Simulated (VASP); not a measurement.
# Na (P2_1/m) in VASP: single point with LDA

Aim: the single point of Na with LDA.

All numbers are computed with VASP 6.6.1; they aren't measurements. Logs are shortened: lines on timing, memory, paths and dates and some standing lists are left out, and cuts for length are marked.

### Step 1. The cell of the first run

Symmetry: P2_1/m, No. 11, monoclinic system. Conventional cell: a = 3.621 Å, b = 5.898 Å, c = 3.621 Å, α = 90.00°, β = 120.00°, γ = 90.00°. Na (site symmetry m) has 12 Na at 3.25 to 4.16 Å within 4.3 Å.

### Step 2. Single point, LDA (atoms displaced along a vibrational mode)

Contents of INCAR:

```
SYSTEM = Na
ALGO = Fast
EDIFF = 1E-6
ENCUT = 520
GGA = CA
ISIF = 2
ISMEAR = 0
LASPH = .True.
LCHARG = .True.
LELF = .True.
LREAL = .False.
LVHAR = .True.
LWAVE = .False.
NBANDS = 14
NELM = 100
PREC = Accurate
SIGMA = 0.15
```

Contents of KPOINTS:

```
k-points
0
Gamma
  15 15 8
  0 0 0
```

Contents of POSCAR:

```
Na
1.0
    3.6209798977      0.0000000000      0.0000000000
   -1.8104899489      3.1358605780      0.0000000000
    0.0000000000      0.0000000000      5.8981745703
Na
2
Direct
    0.2044455700      0.6666666667      0.2500000000
    0.7955544300      0.3333333333      0.7500000000
```

Potentials or basis: VASP PAW LDA potentials, release 64 (Na_pv).

Run with:

```bash
> cat potpaw_LDA.64/Na_pv/POTCAR > POTCAR
> mpirun -np 1 vasp_std > vasp.out
```

OUTCAR:

```text
SYSTEM = Na
   EDIFF = 1E-6
   ENCUT = 520
   GGA = CA
   ISIF = 2
   ISMEAR = 0
   LASPH = .True.
   LREAL = .False.
   NELM = 100
   PREC = Accurate

 ion  position               nearest neighbor table
   1  0.204  0.667  0.250-
   2  0.796  0.333  0.750-

  LATTYP: Found a hexagonal cell.
 ALAT       =     3.6209798977
 C/A-ratio  =     1.6288890679

  Lattice vectors:

 A1 = (   3.6209798977,   0.0000000000,   0.0000000000)
 A2 = (  -1.8104899489,   3.1358605780,   0.0000000000)
 A3 = (   0.0000000000,   0.0000000000,   5.8981745703)

Analysis of symmetry for initial positions (statically):
=====================================================================
 Subroutine PRICEL returns:
 Original cell was already a primitive cell.

 Routine SETGRP: Setting up the symmetry group for a
 hexagonal supercell.

 Subroutine GETGRP returns: Found  4 space group operations
 (whereof  2 operations were pure point group operations)
 out of a pool of 24 trial point group operations.

The static configuration has the point symmetry S_2 .
 The point group associated with its full space group is C_2h.

Analysis of symmetry for dynamics (positions and initial velocities):
=====================================================================
 Subroutine PRICEL returns:
 Original cell was already a primitive cell.

 Routine SETGRP: Setting up the symmetry group for a
 hexagonal supercell.

 Subroutine GETGRP returns: Found  4 space group operations
 (whereof  2 operations were pure point group operations)
 out of a pool of 24 trial point group operations.

The dynamic configuration has the point symmetry S_2 .
 The point group associated with its full space group is C_2h.

 Subroutine INISYM returns: Found  4 space group operations
 (whereof  2 operations are pure point group operations),
 and found     1 'primitive' translations

----------------------------------------------------------------------------------------

                                     Primitive cell

  volume of cell :      66.9731

  direct lattice vectors                    reciprocal lattice vectors
     3.620979898  0.000000000  0.000000000     0.276168338  0.159445864  0.000000000
    -1.810489949  3.135860578  0.000000000     0.000000000  0.318891728  0.000000000
     0.000000000  0.000000000  5.898174570     0.000000000  0.000000000  0.169543981

  length of vectors
     3.620979898  3.620979898  5.898174570     0.318891728  0.318891728  0.169543981

  position of ions in fractional coordinates (direct lattice)
     0.204445570  0.666666667  0.250000000
     0.795554430  0.333333333  0.750000000

  ion indices of the primitive-cell ions
   primitive index   ion index
                 1           1
                 2           2

----------------------------------------------------------------------------------------

 KPOINTS: k-points

Automatic generation of k-mesh.
 Grid dimensions read from file:
 generate k-points for:   15   15    8

 Generating k-lattice:

  Cartesian coordinates                     Fractional coordinates (reciprocal lattice)
     0.018411223  0.010629724  0.000000000     0.066666667 -0.000000000  0.000000000
     0.000000000  0.021259449  0.000000000     0.000000000  0.066666667  0.000000000
     0.000000000  0.000000000  0.021192998     0.000000000  0.000000000  0.125000000

  Length of vectors
     0.021259449  0.021259449  0.021192998

  Shift w.r.t. Gamma in fractional coordinates (k-lattice)
     0.000000000  0.000000000  0.000000000

 Subroutine IBZKPT returns following result:
 ===========================================

 Found    565 irreducible k-points:

 Following reciprocal coordinates:
            Coordinates               Weight
  0.000000  0.000000  0.000000      1.000000
  0.066667  0.000000  0.000000      2.000000
  0.000000  0.066667  0.000000      2.000000
 -0.066667  0.066667  0.000000      2.000000
  0.133333  0.000000  0.000000      2.000000
  0.000000  0.133333  0.000000      2.000000
[... 16 lines left out ...]
  0.066667  0.066667  0.000000      2.000000
 -0.066667  0.133333  0.000000      2.000000
 [... further k-points ...]
   k-points           NKPTS =    565   k-points in BZ     NKDIM =    565   number of bands    NBANDS=     14
   number of dos      NEDOS =    301   number of ions     NIONS =      2
   total plane-waves  NPLWV =  37632
   dimension x,y,z NGX =    28 NGY =   28 NGZ =   48
   dimension x,y,z NGXF=    56 NGYF=   56 NGZF=   96
   ions per type =               2
   NGX,Y,Z   is equivalent  to a cutoff of  12.86, 12.86, 13.53 a.u.
   NGXF,Y,Z  is equivalent  to a cutoff of  25.71, 25.71, 27.06 a.u.
 SYSTEM =  Na
   PREC   = accura    normal or accurate (medium, high low for compatibility)
   ISTART =      0    job   : 0-new  1-cont  2-samecut
   ICHARG =      2    charge: 1-file 2-atom 10-const
   ISPIN  =      1    spin polarized calculation?
   LNONCOLLINEAR =      F non collinear calculations
   LSORBIT =      F    spin-orbit coupling
   LASPH  =      T    aspherical Exc in radial PAW
   ENCUT  =  520.0 eV  38.22 Ry    6.18 a.u.   6.73  6.73 10.97*2*pi/ulx,y,z
   NELM   =    100;   NELMIN=  2; NELMDL= -5     # of ELM steps
   EDIFF  = 0.1E-05   stopping-criterion for ELM
   LREAL  =      F    real-space projection
   EDIFFG = 0.1E-04   stopping-criterion for IOM
   NSW    =      0    number of steps for IOM
   IBRION =     -1    ionic relax: 0-MD 1-quasi-New 2-CG
   NFREE  =      0    steps in history (QN), initial steepest desc. (CG)
   ISIF   =      2    stress and relaxation
   ISYM   =      2    0-nonsym 1-usesym 2-fastsym
   POTIM  = 0.5000    time-step for ionic-motion
   TEBEG  =    0.0;   TEEND  =   0.0 temperature during run
   PSTRESS=    0.0 pullay stress
   NELECT =      14.0000    total number of electrons
   NUPDOWN=      -1.0000    fix difference up-down
   EMIN   =  10.00;   EMAX   =-10.00  energy-range for DOS
   EFERMI =   0.00;   METHOD = LEGACY
   ISMEAR =     0;   SIGMA  =   0.15  broadening in eV -4-tet -1-fermi 0-gaus
   EFERMI_NEDOS =   21; number of points for ismear=-14 and -15
   IALGO  =     68    algorithm
   IMIX   =      4    mixing-type and parameters
     AMIX     =   0.40;   BMIX     =  1.00
     AMIX_MAG =   1.60;   BMIX_MAG =  1.00
  volume/ion in A,a.u.               =      33.49       225.98
  Fermi-wavevector in a.u.,A,eV,Ry     =   0.971592  1.836043 12.843783  0.943991
  Thomas-Fermi vector in A             =   2.101822
   LORBIT       =      0    0 simple, 1 ext, 2 COOP (PROOUT), +10 PAW based schemes
   GGA     = CA    functional components
   LHFCALC =     F    Hartree Fock is set to
   AEXX    =    0.0000 exact exchange contribution
   IVDW    =     0    specifies the selected vdW correction
   LEPSILON=     F    determine dielectric tensor
   LRPA    =     F    only Hartree local field effects (RPA)
 non-spin polarized calculation
 RMM-DIIS sequential band-by-band and
 Gauss-broadening in eV      SIGMA  =   0.15
  energy-cutoff  :      520.00
  volume of cell :       66.97
 maximum number of plane-waves:      1834
   NGX = 13   NGY = 13   NGZ = 21

 number of electron      14.0000006 magnetization

 Free energy of the ion-electron system (eV)
  ---------------------------------------------------
  ext. energy  EPLUGINS =         0.00000000
  ---------------------------------------------------
  free energy    TOTEN  =        -2.86305033 eV

  energy without entropy =       -2.85149205  energy(sigma->0) =       -2.85727119

 E-fermi :   0.4747     XC(G=0):  -7.0177

 val. band max:        0.4699065955   @ k =  -0.0667   0.1333   0.1250
 cond. band min:       0.4785366802   @ k =   0.2667   0.0000   0.2500
 fundamental gap:      0.0086300847
 Fermi energy:         0.4746513460

 k-point     1 :       0.0000    0.0000    0.0000
  band No.  band energies     occupation
      1     -24.5144      2.00000
      2     -24.4535      2.00000
      3     -24.4418      2.00000
      4     -24.4413      2.00000
      5     -24.4388      2.00000
      6     -24.4356      2.00000
      7      -3.0429      2.00000
      8       1.0562      0.00000
      9       1.5081      0.00000
     10      10.7735      0.00000
     11      10.9368      0.00000
     12      11.4048      0.00000
     13      11.5509      0.00000
     14      11.7686      0.00000

 k-point     2 :       0.0667    0.0000    0.0000
  band No.  band energies     occupation
      1     -24.5136      2.00000
      2     -24.4548      2.00000
      3     -24.4435      2.00000
      4     -24.4419      2.00000
      5     -24.4391      2.00000
      6     -24.4361      2.00000
      7      -2.9723      2.00000
      8       1.1174      0.00000
      9       1.5767      0.00000
     10       9.6819      0.00000
     11      10.3375      0.00000
     12      10.7270      0.00000
     13      12.1665      0.00000
     14      12.3964      0.00000

 k-point     3 :       0.0000    0.0667    0.0000
  band No.  band energies     occupation
      1     -24.5137      2.00000
      2     -24.4546      2.00000
      3     -24.4435      2.00000
      4     -24.4418      2.00000
      5     -24.4391      2.00000
      6     -24.4364      2.00000
      7      -2.9723      2.00000
      8       1.1174      0.00000
      9       1.5769      0.00000
     10       9.6512      0.00000
     11      10.3462      0.00000
     12      10.7469      0.00000
     13      12.0948      0.00000
     14      12.4654      0.00000

 k-point     4 :      -0.0667    0.0667    0.0000
  band No.  band energies     occupation
      1     -24.5140      2.00000
      2     -24.4539      2.00000
      3     -24.4432      2.00000
      4     -24.4421      2.00000
      5     -24.4388      2.00000
      6     -24.4370      2.00000
      7      -2.9723      2.00000
      8       1.1176      0.00000
      9       1.5776      0.00000
     10       9.5385      0.00000
     11      10.3909      0.00000
     12      10.8174      0.00000
     13      11.9758      0.00000
     14      12.5706      0.00000

 k-point     5 :       0.1333    0.0000    0.0000
  band No.  band energies     occupation
      1     -24.5115      2.00000
      2     -24.4587      2.00000
      3     -24.4486      2.00000
      4     -24.4433      2.00000
      5     -24.4399      2.00000
      6     -24.4375      2.00000
      7      -2.7610      2.00000
      8       1.3009      0.00000
      9       1.7802      0.00000
     10       8.0707      0.00000
     11       9.6833      0.00000
[... 276 lines left out ...]
 k-point    22 :      -0.4667    0.4667    0.0000
  band No.  band energies     occupation
      1     -24.5052      2.00000
      2     -24.4833      2.00000
      3     -24.4699      2.00000
      4     -24.4624      2.00000
      5     -24.4504      2.00000
      6     -24.4374      2.00000
      7       0.2949      1.90994
      8       1.3189      0.00000
      9       4.0942      0.00000
     10       4.5944      0.00000
     11       5.0380      0.00000
     12       5.6871      0.00000
     13       8.0536      0.00000
     14       9.2956      0.00000

 k-point    23 :       0.0667    0.0667    0.0000
  band No.  band energies     occupation
      1     -24.5120      2.00000
      2     -24.4578      2.00000
      3     -24.4472      2.00000
      4     -24.4424      2.00000
      5     -24.4399      2.00000
      6     -24.4369      2.00000
      7      -2.8313      2.00000
      8       1.2396      0.00000
      9       1.7122      0.00000
     10       8.6400      0.00000
     11       9.3500      0.00000
     12      10.9477      0.00000
     13      11.8352      0.00000
     14      12.0807      0.00000

 k-point    24 :      -0.0667    0.1333    0.0000
  band No.  band energies     occupation
      1     -24.5130      2.00000
      2     -24.4553      2.00000
      3     -24.4465      2.00000
      4     -24.4430      2.00000
      5     -24.4393      2.00000
      6     -24.4389      2.00000
      7      -2.8314      2.00000
      8       1.2403      0.00000
      9       1.7153      0.00000
     10       8.7745      0.00000
     11       8.9007      0.00000
     12      11.3863      0.00000
     13      11.8214      0.00000
     14      12.3449      0.00000

 [... further k-points ...]

------------------------ aborting loop because EDIFF is reached ----------------------------------------

  FORCE on cell =-STRESS in cart. coord.  units (eV):
  Direction    XX          YY          ZZ          XY          YZ          ZX
  --------------------------------------------------------------------------------------
  -------------------------------------------------------------------------------------
  Total       -0.1920715     -0.0396436      0.2754113      0.2231176      0.0000000      0.0000000
  in kB       -4.5948668     -0.9483811      6.5885800      5.3375731      0.0000000      0.0000000
  external PRESSURE =       0.3484441 kB  Pullay stress =       0.0000000 kB

 VOLUME and BASIS-vectors are now :
 -----------------------------------------------------------------------------
  energy-cutoff  :      520.00
  volume of cell :       66.97
      direct lattice vectors                 reciprocal lattice vectors
     3.620979898  0.000000000  0.000000000     0.276168338  0.159445864  0.000000000
    -1.810489949  3.135860578  0.000000000     0.000000000  0.318891728  0.000000000
     0.000000000  0.000000000  5.898174570     0.000000000  0.000000000  0.169543981

 POSITION                                       TOTAL-FORCE (eV/Angst)
 -----------------------------------------------------------------------------------
     -0.46670      2.09057      1.47454         0.084774      0.089805      0.000000
      2.27719      1.04529      4.42363        -0.084774     -0.089805      0.000000
 -----------------------------------------------------------------------------------
    total drift:                                0.000000      0.000000     -0.000000

  FREE ENERGIE OF THE ION-ELECTRON SYSTEM (eV)
  ---------------------------------------------------
  free  energy   TOTEN  =        -2.8630503302 eV

  energy  without entropy=       -2.8514920465  energy(sigma->0) =       -2.85727119
```

Wall time 12 min (1 thread of Intel Xeon 8259CL, shared host); peak memory 0.46 GiB.

Results:

* Free energy: -2.8631 eV
* Pressure: 0.0 GPa
* Largest force: 0.123 eV/Å
* Band gap on the k mesh: zero (bands 7 and 8 overlap by 4.62 eV)

Forces in eV/Å, atoms in the order of the input:
```
Na   0.085  0.090  0.000
Na  -0.085 -0.090  0.000
```

Stress tensor (GPa, compression positive):
```
-0.46  0.53  0.00
 0.53 -0.09  0.00
 0.00  0.00  0.66
```

Levels at points of the mesh, in eV from the Fermi level:
```tsv
k point	band 5	band 6	band 7	band 8	band 9	band 10
(0.00, 0.00, 0.00)	-24.91	-24.91	-3.52	0.58	1.03	10.30
(0.00, 0.00, 0.50)	-24.91	-24.91	-2.41	-2.41	5.85	5.85
```

Caveat: the cell differs from its parent crystal (atoms displaced along a vibrational mode).
